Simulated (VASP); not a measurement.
# Cr (I4/mmm) in VASP: notebook, part 3 of 3

VASP 6.6.1.

## (5) Single point, PBE (strain -0.040 along x and y, +0.080 along z)

INCAR reads:

```
PREC     = Accurate       # precision mode
ENCUT    = 520            # plane-wave cutoff, eV
EDIFF    = 1E-7           # SCF threshold, eV
ISMEAR   = 0              # smearing method
SIGMA    = 0.15           # smearing width, eV
LREAL    = F              # projectors in reciprocal space
LASPH    = T              # aspherical terms in the spheres
NELM     = 60             # most SCF steps
ALGO     = Fast           # electronic algorithm
ISIF     = 2              # what is computed and relaxed
LWAVE    = F              # write WAVECAR
LCHARG   = F              # write CHGCAR
GGA      = PE             # functional
NBANDS   = 12             # bands
```

KPOINTS reads:

```
Automatic mesh
0
Gamma
  24 24 24
```

POSCAR reads:

```
Cr
1.0
   -1.3842720000      1.3842720000      1.5573060000
    1.3842720000     -1.3842720000      1.5573060000
    1.3842720000      1.3842720000     -1.5573060000
Cr
1
Direct
    0.0000000000      0.0000000000      0.0000000000
```

Potentials or basis: VASP PAW PBE potentials, release 64 (Cr_pv).

Started as:

```bash
$ cat potpaw_PBE.64/Cr_pv/POTCAR > POTCAR
$ mpirun -np 1 vasp_std > vasp.out
```

OUTCAR:

```text
PREC = Accurate
   ENCUT = 520
   EDIFF = 1E-7
   ISMEAR = 0
   LREAL = F
   LASPH = T
   NELM = 60
   ISIF = 2
   GGA = PE

 ion  position               nearest neighbor table
   1  0.000  0.000  0.000-

  LATTYP: Found a body centered tetragonal cell.
 ALAT       =     2.7685440000
 C/A-ratio  =     1.1250000000

  Lattice vectors:

 A1 = (  -1.3842720000,   1.3842720000,   1.5573060000)
 A2 = (   1.3842720000,  -1.3842720000,   1.5573060000)
 A3 = (   1.3842720000,   1.3842720000,  -1.5573060000)

Analysis of symmetry for initial positions (statically):
=====================================================================
 Subroutine PRICEL returns:
 Original cell was already a primitive cell.

 Routine SETGRP: Setting up the symmetry group for a
 body centered tetragonal supercell.

 Subroutine GETGRP returns: Found 16 space group operations
 (whereof 16 operations were pure point group operations)
 out of a pool of 16 trial point group operations.

The static configuration has the point symmetry D_4h.

Analysis of symmetry for dynamics (positions and initial velocities):
=====================================================================
 Subroutine PRICEL returns:
 Original cell was already a primitive cell.

 Routine SETGRP: Setting up the symmetry group for a
 body centered tetragonal supercell.

 Subroutine GETGRP returns: Found 16 space group operations
 (whereof 16 operations were pure point group operations)
 out of a pool of 16 trial point group operations.

The dynamic configuration has the point symmetry D_4h.

 Subroutine INISYM returns: Found 16 space group operations
 (whereof 16 operations are pure point group operations),
 and found     1 'primitive' translations

----------------------------------------------------------------------------------------

                                     Primitive cell

  volume of cell :      11.9365

  direct lattice vectors                    reciprocal lattice vectors
    -1.384272000  1.384272000  1.557306000     0.000000000  0.361200689  0.321067279
     1.384272000 -1.384272000  1.557306000     0.361200689  0.000000000  0.321067279
     1.384272000  1.384272000 -1.557306000     0.361200689  0.361200689  0.000000000

  length of vectors
     2.501523519  2.501523519  2.501523519     0.483270251  0.483270251  0.510814913

  position of ions in fractional coordinates (direct lattice)
     0.000000000  0.000000000  0.000000000

  ion indices of the primitive-cell ions
   primitive index   ion index
                 1           1

----------------------------------------------------------------------------------------

 KPOINTS: Automatic mesh

Automatic generation of k-mesh.
 Grid dimensions read from file:
 generate k-points for:   24   24   24

 Generating k-lattice:

  Cartesian coordinates                     Fractional coordinates (reciprocal lattice)
     0.000000000  0.015050029  0.013377803     0.041666667  0.000000000  0.000000000
     0.015050029  0.000000000  0.013377803     0.000000000  0.041666667  0.000000000
     0.015050029  0.015050029  0.000000000     0.000000000  0.000000000  0.041666667

  Length of vectors
     0.020136260  0.020136260  0.021283955

  Shift w.r.t. Gamma in fractional coordinates (k-lattice)
     0.000000000  0.000000000  0.000000000

 Subroutine IBZKPT returns following result:
 ===========================================

 Found   1063 irreducible k-points:

 Following reciprocal coordinates:
            Coordinates               Weight
  0.000000  0.000000  0.000000      1.000000
  0.041667  0.000000 -0.000000      8.000000
  0.083333  0.000000  0.000000      8.000000
  0.125000  0.000000  0.000000      8.000000
  0.166667  0.000000  0.000000      8.000000
  0.208333  0.000000 -0.000000      8.000000
[... 16 lines left out ...]
  0.416667  0.041667 -0.000000     16.000000
  0.458333  0.041667  0.000000     16.000000
 [... further k-points ...]
   k-points           NKPTS =   1063   k-points in BZ     NKDIM =   1063   number of bands    NBANDS=     12
   number of dos      NEDOS =    301   number of ions     NIONS =      1
   total plane-waves  NPLWV =   8000
   dimension x,y,z NGX =    20 NGY =   20 NGZ =   20
   dimension x,y,z NGXF=    40 NGYF=   40 NGZF=   40
   ions per type =               1
   NGX,Y,Z   is equivalent  to a cutoff of  13.29, 13.29, 13.29 a.u.
   NGXF,Y,Z  is equivalent  to a cutoff of  26.58, 26.58, 26.58 a.u.
 SYSTEM =  unknown system
   PREC   = accura    normal or accurate (medium, high low for compatibility)
   ISTART =      0    job   : 0-new  1-cont  2-samecut
   ICHARG =      2    charge: 1-file 2-atom 10-const
   ISPIN  =      1    spin polarized calculation?
   LNONCOLLINEAR =      F non collinear calculations
   LSORBIT =      F    spin-orbit coupling
   LASPH  =      T    aspherical Exc in radial PAW
   ENCUT  =  520.0 eV  38.22 Ry    6.18 a.u.   4.65  4.65  4.65*2*pi/ulx,y,z
   NELM   =     60;   NELMIN=  2; NELMDL= -5     # of ELM steps
   EDIFF  = 0.1E-06   stopping-criterion for ELM
   LREAL  =      F    real-space projection
   EDIFFG = 0.1E-05   stopping-criterion for IOM
   NSW    =      0    number of steps for IOM
   IBRION =     -1    ionic relax: 0-MD 1-quasi-New 2-CG
   NFREE  =      0    steps in history (QN), initial steepest desc. (CG)
   ISIF   =      2    stress and relaxation
   ISYM   =      2    0-nonsym 1-usesym 2-fastsym
   POTIM  = 0.5000    time-step for ionic-motion
   TEBEG  =    0.0;   TEEND  =   0.0 temperature during run
   PSTRESS=    0.0 pullay stress
   NELECT =      12.0000    total number of electrons
   NUPDOWN=      -1.0000    fix difference up-down
   EMIN   =  10.00;   EMAX   =-10.00  energy-range for DOS
   EFERMI =   0.00;   METHOD = LEGACY
   ISMEAR =     0;   SIGMA  =   0.15  broadening in eV -4-tet -1-fermi 0-gaus
   EFERMI_NEDOS =   21; number of points for ismear=-14 and -15
   IALGO  =     68    algorithm
   IMIX   =      4    mixing-type and parameters
     AMIX     =   0.40;   BMIX     =  1.00
     AMIX_MAG =   1.60;   BMIX_MAG =  1.00
  volume/ion in A,a.u.               =      11.94        80.55
  Fermi-wavevector in a.u.,A,eV,Ry     =   1.639997  3.099144 36.594082  2.689589
  Thomas-Fermi vector in A             =   2.730709
   LORBIT       =      0    0 simple, 1 ext, 2 COOP (PROOUT), +10 PAW based schemes
   GGA     = PE    functional components
   LHFCALC =     F    Hartree Fock is set to
   AEXX    =    0.0000 exact exchange contribution
   IVDW    =     0    specifies the selected vdW correction
   LEPSILON=     F    determine dielectric tensor
   LRPA    =     F    only Hartree local field effects (RPA)
 non-spin polarized calculation
 RMM-DIIS sequential band-by-band and
 Gauss-broadening in eV      SIGMA  =   0.15
  energy-cutoff  :      520.00
  volume of cell :       11.94
 maximum number of plane-waves:       337
   NGX =  9   NGY =  9   NGZ =  9

 number of electron      12.0000004 magnetization

 Free energy of the ion-electron system (eV)
  ---------------------------------------------------
  ext. energy  EPLUGINS =         0.00000000
  ---------------------------------------------------
  free energy    TOTEN  =        -9.40976116 eV

  energy without entropy =       -9.39949797  energy(sigma->0) =       -9.40462956

 E-fermi :  10.5163     XC(G=0): -13.4813

 val. band max:       10.5160272213   @ k =  -0.3333  -0.3333   0.2500
 cond. band min:      10.5163060519   @ k =  -0.2500   0.2500   0.1667
 fundamental gap:      0.0002788306
 Fermi energy:        10.5162945985

 k-point     1 :       0.0000    0.0000    0.0000
  band No.  band energies     occupation
      1     -32.2494      2.00000
      2     -32.2264      2.00000
      3     -32.2264      2.00000
      4       2.7767      2.00000
      5       9.4631      2.00000
      6       9.4631      2.00000
      7      10.2912      1.96619
      8      11.0724      0.00000
      9      11.9435      0.00000
     10      17.6279      0.00000
     11      31.1117      0.00000
     12      33.4833      0.00000
[... 331 lines left out ...]
 k-point    24 :       0.4583    0.0417    0.0000
  band No.  band energies     occupation
      1     -33.0606      2.00000
      2     -32.4540      2.00000
      3     -32.2487      2.00000
      4       6.3346      2.00000
      5       8.6076      2.00000
      6      10.8699      0.00086
      7      11.0636      0.00000
      8      12.2066      0.00000
      9      13.2792      0.00000
     10      17.6197      0.00000
     11      19.8390      0.00000
     12      27.9408      0.00000

 [... further k-points ...]

------------------------ aborting loop because EDIFF is reached ----------------------------------------

  FORCE on cell =-STRESS in cart. coord.  units (eV):
  Direction    XX          YY          ZZ          XY          YZ          ZX
  --------------------------------------------------------------------------------------
  -------------------------------------------------------------------------------------
  Total        0.2959638      0.2959638     -2.0047163      0.0000000      0.0000000      0.0000000
  in kB       39.7257782     39.7257782   -269.0832603      0.0000000      0.0000000      0.0000000
  external PRESSURE =     -63.2105680 kB  Pullay stress =       0.0000000 kB

 VOLUME and BASIS-vectors are now :
 -----------------------------------------------------------------------------
  energy-cutoff  :      520.00
  volume of cell :       11.94
      direct lattice vectors                 reciprocal lattice vectors
    -1.384272000  1.384272000  1.557306000     0.000000000  0.361200689  0.321067279
     1.384272000 -1.384272000  1.557306000     0.361200689  0.000000000  0.321067279
     1.384272000  1.384272000 -1.557306000     0.361200689  0.361200689  0.000000000

 POSITION                                       TOTAL-FORCE (eV/Angst)
 -----------------------------------------------------------------------------------
      0.00000      0.00000      0.00000        -0.000000      0.000000     -0.000000
 -----------------------------------------------------------------------------------
    total drift:                                0.000000     -0.000000      0.000000

  FREE ENERGIE OF THE ION-ELECTRON SYSTEM (eV)
  ---------------------------------------------------
  free  energy   TOTEN  =        -9.4097611570 eV

  energy  without entropy=       -9.3994979661  energy(sigma->0) =       -9.40462956
```

Wall time 59 s (1 thread of Intel Xeon 6975P-C (Granite Rapids), shared host); peak memory 0.25 GiB.

What came out:

```yaml
Free_energy: -9.4098 eV
Pressure: -6.3 GPa
Band_gap_on_the_k_mesh: zero (band 6 reaches 12.73 eV, above the bottom of band 7 at 9.86 eV)
```

Stress tensor (GPa, compression positive):
```
  3.97   0.00   0.00
  0.00   3.97   0.00
  0.00   0.00 -26.91
```

Caveat: the cell differs from its parent crystal (strain -0.040 along x and y, +0.080 along z); the run has no spin polarisation.

## (6) The runs side by side

```tsv
cell	further INCAR settings	gap on the mesh (eV)	pressure (GPa)
a = 2.438 Å, angles 114.1, 114.1, 100.6°, 1 atom	ALGO = Fast; EDIFF = 1e-06; NBANDS = 12	none	18.7
a = 2.433 Å, angles 107.3, 107.3, 113.9°, 1 atom	ALGO = Fast; EDIFF = 1e-06; NBANDS = 12	none	13.9
a = 2.466 Å, angles 111.7, 111.7, 105.1°, 1 atom	ALGO = Fast; EDIFF = 1e-06; NBANDS = 12	none	2.0
a = 2.502 Å, angles 112.8, 112.8, 103.0°, 1 atom	ALGO = Fast; EDIFF = 1e-07; NBANDS = 12	none	-6.3
```

Alike in all rows: task single point; level PBE; potentials or basis VASP PAW PBE potentials, release 64 (Cr_pv); no spin polarisation; k mesh 24 × 24 × 24; cutoff (eV) 520; smearing gaussian 0.15 eV.

Caveats: the run has no spin polarisation.

Total energies depend on the potentials used, so only differences within one code and one set of settings carry meaning.
